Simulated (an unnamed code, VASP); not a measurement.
One calculation of ZrO2, two programs

The input INCAR:

```
SYSTEM = ZrO2
PREC = Accurate
ENCUT = 520
EDIFF = 1E-7
ISMEAR = -1
SIGMA = 0.02
LREAL = .False.
LASPH = .True.
NELM = 120
ALGO = Normal
ISIF = 2
LWAVE = .False.
LCHARG = .False.
GGA = PE
IBRION = 2
NSW = 80
EDIFFG = -0.02
GGA_COMPAT = .False.
NELMIN = 4
```

KPOINTS

```
Automatic mesh
0
Gamma
  8 8 6
  0 0 0
```

POSCAR

```
ZrO2
1.0
    3.5961000000      0.0000000000      0.0000000000
    0.0000000000      3.5961000000      0.0000000000
    0.0000000000      0.0000000000      5.2287700000
Zr O
2 4
Direct
    0.0000000000      0.0000000000      0.0000000000
    0.5000000000      0.5000000000      0.5000000000
    0.0000000000      0.5000000000      0.2011907693
    0.0000000000      0.5000000000      0.7011907693
    0.5000000000      0.0000000000      0.2988092307
    0.5000000000      0.0000000000      0.7988092307
```

Input for the unnamed code:

```yaml
crystal:
  lattice:
    - [3.5961, 0.0, 0.0]
    - [0.0, 3.5961, 0.0]
    - [0.0, 0.0, 5.22877]
  atoms:
    - { symbol: Zr, position: [0.0, 0.0, 0.0] }
    - { symbol: Zr, position: [0.5, 0.5, 0.5] }
    - { symbol: O, position: [0.0, 0.5, 0.2011907693] }
    - { symbol: O, position: [0.0, 0.5, 0.7011907693] }
    - { symbol: O, position: [0.5, 0.0, 0.2988092307] }
    - { symbol: O, position: [0.5, 0.0, 0.7988092307] }
kpoints:
  mp_grid: { grid: [8, 8, 6] }
scf:
  occupations: { method: fermi_dirac, width: 0.02 }
hamiltonian:
  xc: pbe
  pseudopotentials: { kind: paw }
output:
  forces: true
  stress: true
  populations: true
  efg:
    quadrupole_moments_barn: { Zr: -0.176, O: -0.02558 }
    contact_densities: true
  write_density: true
  write_potential: true
  elf: true
  volumetric_format: npy
relax:
  f_tol: 0.02
  max_steps: 60
```

Change from the starting cell: z stretched by +1 %, ions relaxed.

Alike in both runs: task relaxation of the atoms; functional PBE; k mesh 8 × 8 × 6; occupations fermi-dirac, width 0.02 eV; no spin polarisation.

```csv
,VASP,unnamed code
version,VASP 6.6.1,unnamed code
potentials or method,"VASP PAW PBE potentials, release 64 (Zr_sv, O)","plane-wave PAW, scalar-relativistic"
plane-wave cutoff (eV),520,420
valence electrons in the cell,48,48
```

```tsv
	VASP	unnamed code	unnamed code less VASP
gap on the k mesh at the Fermi level, each at its own relaxed structure (eV)	4.06	4.08	+0.019
```

The unnamed code's warnings: stress scf threshold loose.

How long it took:

|  | unnamed code | VASP |
| --- | --- | --- |
| wall time | 13 s | not given |
| run on | 1 thread | 1 core |
| processor | Intel Xeon 6975P-C (Granite Rapids) | virtual AMD Turin |
| launch command | `dft run input.yaml --threads 1 --pin off --max-ram 3072MiB --backend cpu --events-out ev --progress --plain --runs-dir out` | `mpirun -np 1 vasp_std > vasp.out` |

Each time is that of a single run on a shared host, so it is rough. The unnamed code's time covers its whole relaxation, of 3 steps. The unnamed code was a development build. These times show the scale of the cost.
